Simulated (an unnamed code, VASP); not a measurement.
## One calculation of ZnS, two programs

INCAR

```
SYSTEM = ZnS
ALGO = Normal
EDIFF = 1E-8
ENCUT = 400
GGA = PE
GGA_COMPAT = .FALSE.
ISIF = 2
ISMEAR = -1
LASPH = .TRUE.
LCHARG = .FALSE.
LEFG = .TRUE.
LREAL = .FALSE.
LWAVE = .FALSE.
NBANDS = 26
NELM = 120
PREC = Accurate
SIGMA = 0.03
```

The input KPOINTS:

```
k-points
0
G
  8 8 5
  0 0 0
```

Contents of POSCAR:

```
ZnS
1.0
    3.8109987816      0.0000000000      0.0000000000
   -1.9054993908      3.3004217586      0.0000000000
    0.0000000000      0.0000000000      6.3586800000
Zn S
2 2
Direct
    0.3333333333      0.6666666667      0.0000000000
    0.6666666667      0.3333333333      0.5000000000
    0.3333333333      0.6666666667      0.3850000000
    0.6666666667      0.3333333333      0.8850000000
```

Input for the unnamed code:

```yaml
crystal:
  lattice:
    - [3.8109987816, 0.0, 0.0]
    - [-1.9054993908, 3.3004217586, 0.0]
    - [0.0, 0.0, 6.35868]
  atoms:
    - { symbol: Zn, position: [0.3333333333, 0.6666666667, 0.0] }
    - { symbol: Zn, position: [0.6666666667, 0.3333333333, 0.5] }
    - { symbol: S, position: [0.3333333333, 0.6666666667, 0.385] }
    - { symbol: S, position: [0.6666666667, 0.3333333333, 0.885] }
kpoints:
  mp_grid: { grid: [8, 8, 5] }
scf:
  occupations: { method: fermi_dirac, width: 0.03 }
hamiltonian:
  xc: pbe
  pseudopotentials: { kind: all_electron, datasets: crystal }
output:
  forces: true
  stress: true
  eigenvalues: true
  efg: { contact_densities: true }
```

Change from the starting cell: zz strain of +2 %, crystal datasets.

Alike in both runs: task electric field gradients; functional PBE; k mesh 8 × 8 × 5; occupations fermi-dirac, width 0.03 eV; no spin polarisation.

```csv
,VASP,unnamed code
version,VASP 6.6.1,unnamed code
potentials or method,"VASP PAW PBE potentials, release 64 (Zn, S), cutoff 400 eV","all-electron PAW with datasets made for the crystal, scalar-relativistic"
```

VASP gave:

| Item | Value |
| --- | --- |
| gap on the k mesh at the Fermi level (eV) | 2.14 |
| pressure (GPa) | 1.0 |
| traceless stress, the component that is largest in VASP (GPa) | -2.72 |
| rms of the force components (eV/Å) | 0.219 |
| size of Vzz on the site where it differs most (V/Å²) | 27.2 |

What did the unnamed code give for the same quantities?

gap on the k mesh at the Fermi level (eV): 2.14; pressure (GPa): 1.0; traceless stress, the component that is largest in VASP (GPa): -2.69; rms of the force components (eV/Å): 0.216; size of Vzz on the site where it differs most (V/Å²): 25.9.

Atom by atom the forces differ by 0.003 eV/Å (rms over components). The unnamed code ran all-electron here, and VASP with PAW potentials.

Cost of the runs:

|  | unnamed code | VASP |
| --- | --- | --- |
| wall time | 14 s | not given |
| run on | 1 thread | 1 core |
| processor | AMD EPYC 7B13 (Zen 3) | Intel Xeon Platinum 8375C (Ice Lake) |
| launch command | `dft run input.yaml --threads 1 --pin off --max-ram 4096MiB --backend cpu --events-out ev --progress --plain --runs-dir out` | `mpirun -np 1 vasp_std > vasp.out` |

Each time is that of a single run on a shared host, so it is rough. A time includes anything else that the run computed. The unnamed code was a development build.
